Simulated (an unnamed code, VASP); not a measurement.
## One calculation of GaN, two programs

```xyz
2
Lattice="3.2154 0.0000 0.0000 -1.6077 2.7847 0.0000 0.0000 0.0000 22.7800" Properties=species:S:1:pos:R:3 pbc="T T T"
Ga    0.0000    1.8564    7.5545
N     1.6077    0.9282    7.5537
```

Alike in both runs: task single point; functional PBE; k mesh 12 × 12 × 1; occupations gaussian, width 0.04 eV; no spin polarisation.

|  | VASP | unnamed code |
| --- | --- | --- |
| version | VASP 6.6.1 | unnamed code |
| potentials or method | VASP PAW PBE potentials, release 64 (Ga_d, N), cutoff 520 eV | scalar-relativistic, plane waves, PAW |
| valence electrons in the cell | 18 | 18 |

|  | VASP | unnamed code | unnamed code less VASP |
| --- | --- | --- | --- |
| gap on the k mesh at the Fermi level (eV) | 2.14 | 2.14 | 0.000 |
| least direct gap on the mesh (eV) | 2.45 | 2.44 | -0.011 |

With one functional, cell and mesh, what is left measures potentials, basis and numerics. The unnamed code's warnings: xc potential rough in thin density.

Time and hardware:

|  | VASP | unnamed code |
| --- | --- | --- |
| wall time | not given | 5.6 s |
| run on | 1 core | 2 threads |
| processor | Intel Xeon 6975P-C (Granite Rapids) | AMD EPYC 7R43 (Zen 3) |
| launch command | `mpirun -np 1 vasp_std > vasp.out` | `dft run input.yaml --threads 2 --pin off --max-ram 5120MiB --backend cpu --events-out ev --progress --plain --runs-dir out` |

Each run was timed once on a host shared with other jobs, which can slow it. A time includes anything else that the run computed. The unnamed code was a development build.
